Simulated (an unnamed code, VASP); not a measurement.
## Two plane-wave programs on W

```
W
1.0
     5.23333    0.00000    0.00000
     0.00000    5.23333    0.00000
     0.00000    0.00000    5.03204
W
8
Direct
  0.00000 0.00000 0.00000
  0.50000 0.50000 0.50000
  0.00000 0.50000 0.25000
  0.00000 0.50000 0.75000
  0.25000 0.00000 0.50000
  0.75000 0.00000 0.50000
  0.50000 0.75000 0.00000
  0.50000 0.25000 0.00000
```

Change from the starting cell: strain +0.040 along x and y, +0.000 along z, atoms carried along.

Alike in both runs: task single point; functional PBEsol; k mesh 8 × 8 × 8; occupations gaussian, width 0.15 eV; no spin polarisation.

|  | VASP | unnamed code |
| --- | --- | --- |
| version | VASP 6.6.1 | unnamed code |
| potentials or method | VASP PAW PBE potentials, release 64 (W_sv) | scalar-relativistic, plane waves, PAW |
| plane-wave cutoff (eV) | 520 | 420 |
| valence electrons in the cell | 112 | 112 |

|  | VASP | unnamed code | unnamed code less VASP |
| --- | --- | --- | --- |
| gap on the k mesh at the Fermi level (eV) | none | none | - |
| pressure (GPa) | -20.2 | -20.6 | -0.43 |
| traceless stress, the component that is largest in VASP (GPa) | 9.91 | 9.76 | -0.145 |

VASP's potentials were made for PBE, not for PBEsol. A gap of «none» marks a metal or a gap that the smearing closes. The functional is the same, so the differences come from potentials, cutoffs and numerics.

Spin-orbit coupling is off throughout.

Run times:

- unnamed code: 15 s of wall time on 2 threads of an Arm Neoverse V2, started by `dft run input.yaml --threads 2 --pin off --max-ram 5120MiB --backend cpu --events-out ev --progress --plain --runs-dir out`.

Each time is that of a single run on a host shared with other jobs, which can slow it. A time includes anything else that the run computed. The unnamed code was a development build. These times show the scale of the cost.
